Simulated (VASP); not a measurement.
Wanted: the native input for a VASP 6.6.1 run.

```
Task                   : single point
Functional             : PBEsol
Potentials or basis    : VASP PAW PBE potentials, release 64 (Ni)
Cutoff                 : 600 eV
k mesh                 : 20 × 20 × 20
Occupations            : gaussian, width 0.1 eV
Spin                   : collinear spin, ferromagnetic start
Starting moments       : [0.81] μB
Dipole correction      : no
Further INCAR settings : ALGO = Normal; EDIFF = 1e-06; NBANDS = 15
```

The structure of Ni lies in POSCAR:

```
Ni
1.0
    0.0000000000      1.7317592528      1.7317592528
    1.7317592528      0.0000000000      1.7317592528
    1.7317592528      1.7317592528      0.0000000000
Ni
1
Direct
    0.0000000000      0.0000000000      0.0000000000
```

The input as run:

INCAR

```
SYSTEM = Ni
PREC = Accurate ; ENCUT = 600
EDIFF = 1E-6 ; ISMEAR = 0
SIGMA = 0.1 ; LREAL = .False.
LASPH = .True. ; NELM = 200
ALGO = Normal ; ISIF = 2
LWAVE = .False. ; LCHARG = .True.
ISPIN = 2 ; MAGMOM = 0.81
LORBIT = 11 ; LMAXMIX = 4
GGA = PS ; LELF = .True.
LVHAR = .True. ; NBANDS = 15
GGA_COMPAT = .False.
```

KPOINTS

```
regular mesh
0
Gamma
  20 20 20
  0 0 0
```

Potentials or basis: VASP PAW PBE potentials, release 64 (Ni).

Launch:

```sh
$ cat potpaw_PBE.64/Ni/POTCAR > POTCAR
$ mpirun -np 1 vasp_std > vasp.out
```

Results of the run:

* Pressure: -0.3 GPa
* Net moment: 0.62 μB per cell
* Site moments: Ni +0.63 μB
* Valence electrons inside the program's atomic spheres: Ni 9.40

Caveat: the PAW data sets were made with another functional, which shifts forces and pressure a little.

It took 78 s on 1 thread of Intel(R) Xeon(R) Processor (Emerald Rapids), on a shared host, peak memory 0.19 GiB.
